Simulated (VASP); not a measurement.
Wanted: the native input for a VASP 6.6.1 run.

```yaml
Task: single point
Functional: PBE
Potentials_or_basis: VASP PAW PBE potentials, release 64 (Ce, O)
Cutoff: 520 eV
k_mesh: 9 × 9 × 9
Occupations: fermi-dirac, width 0.0612256 eV
Spin: no spin polarisation
Dipole_correction: no
Further_INCAR_settings: ALGO = Normal; EDIFF = 1e-06; NBANDS = 23
```

The structure of CeO3 (ReO3 type) lies in POSCAR:

```
CeO3
1.0
    4.3094797706      0.0000000000      0.0000000000
    0.0000000000      4.3094797706      0.0000000000
    0.0000000000      0.0000000000      4.3094797706
Ce O
1 3
Direct
    0.0000000000      0.0000000000      0.0000000000
    0.5000000000      0.0000000000      0.0000000000
    0.0000000000      0.5000000000      0.0000000000
    0.0000000000      0.0000000000      0.5000000000
```

The input as run:

INCAR

```
SYSTEM = CeO3
PREC = Accurate
ENCUT = 520
EDIFF = 1E-6
ISMEAR = -1
SIGMA = 0.06122561905347299
LREAL = .FALSE.
LASPH = .TRUE.
NELM = 80
ALGO = Normal
ISIF = 2
LWAVE = .FALSE.
LCHARG = .FALSE.
GGA = PE
NBANDS = 23
```

KPOINTS

```
regular mesh
0
G
  9 9 9
  0 0 0
```

Potentials or basis: VASP PAW PBE potentials, release 64 (Ce, O).

Launch:

```console
$ cat potpaw_PBE.64/Ce/POTCAR potpaw_PBE.64/O/POTCAR > POTCAR
$ mpirun -np 1 vasp_std > vasp.out
```

Results of the run:

```yaml
Pressure: 0.9 GPa
Band_gap_on_the_k_mesh: zero (band 15 reaches -0.37 eV, above the bottom of band 16 at -1.08 eV)
```

Caveat: spin-orbit coupling is left out, which moves the levels of the heavy elements; the run has no spin polarisation; without U or exact exchange the f levels are misplaced, which can close gaps and shift moments and volumes.

Wall time 55 s on 1 thread of Intel(R) Xeon(R) Platinum 8488C (Sapphire Rapids), with other jobs on the host, peak memory 0.22 GiB.
